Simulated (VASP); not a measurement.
# GaAs2: single point with PBE

Crystal: GaAs2.

```
Ga As
1.0
     3.91043    0.00000    0.00000
    -1.95521    3.38653    0.00000
     0.00000    0.00000   10.85160
Ga As
2 4
Direct
  0.33333 0.66667 0.08653
  0.66667 0.33333 0.91347
  0.66667 0.33333 0.55977
  0.33333 0.66667 0.44023
  0.66667 0.33333 0.17292
  0.33333 0.66667 0.82708
```

```yaml
Program: VASP 6.6.1
Task: single point
Functional: PBE
Potentials_or_basis: VASP PAW PBE potentials, release 64 (Ga_d, As)
Cutoff: 520 eV
k_mesh: 12 × 12 × 4
Occupations: gaussian, width 0.1 eV
Spin: no spin polarisation
Dipole_correction: no
Further_INCAR_settings: ALGO = Normal; EDIFF = 1e-06; NBANDS = 32
```

The pressure is 1.3 GPa and the largest force is 0.048 eV/Å. The band gap on the k mesh is zero (bands 23 and 24 overlap by 0.44 eV).

Forces in eV/Å, atoms in the order of the input:
```
Ga   0.000  0.000 -0.008
Ga   0.000  0.000  0.008
As   0.000  0.000  0.048
As   0.000  0.000 -0.048
As   0.000  0.000  0.039
As   0.000  0.000 -0.039
```

Levels at points of the mesh, in eV from the Fermi level:
```csv
k point,band 20,band 21,band 22,band 23,band 24,band 25,band 26,band 27
"(0.00, 0.00, 0.00)",-1.20,-0.86,-0.32,-0.32,-0.29,0.68,1.78,1.78
"(0.50, 0.00, 0.00)",-2.80,-2.20,-2.00,-1.69,0.03,0.73,1.43,2.36
"(0.00, 0.00, 0.50)",-1.25,-0.52,-0.46,-0.29,-0.29,0.86,1.78,1.78
"(0.50, 0.00, 0.50)",-2.91,-2.81,-1.62,-1.56,0.48,0.52,1.29,1.81
```

It took 5.3 min on 1 thread of Intel(R) Xeon(R) Platinum 8375C CPU @ 2.90GHz (Ice Lake) (shared host), peak memory 0.43 GiB.

Caveat: semilocal functionals underestimate gaps, and a narrow one can read as zero; this functional lacks dispersion, which binds layers or chains, so the pressure and a relaxed spacing across them are unreliable.
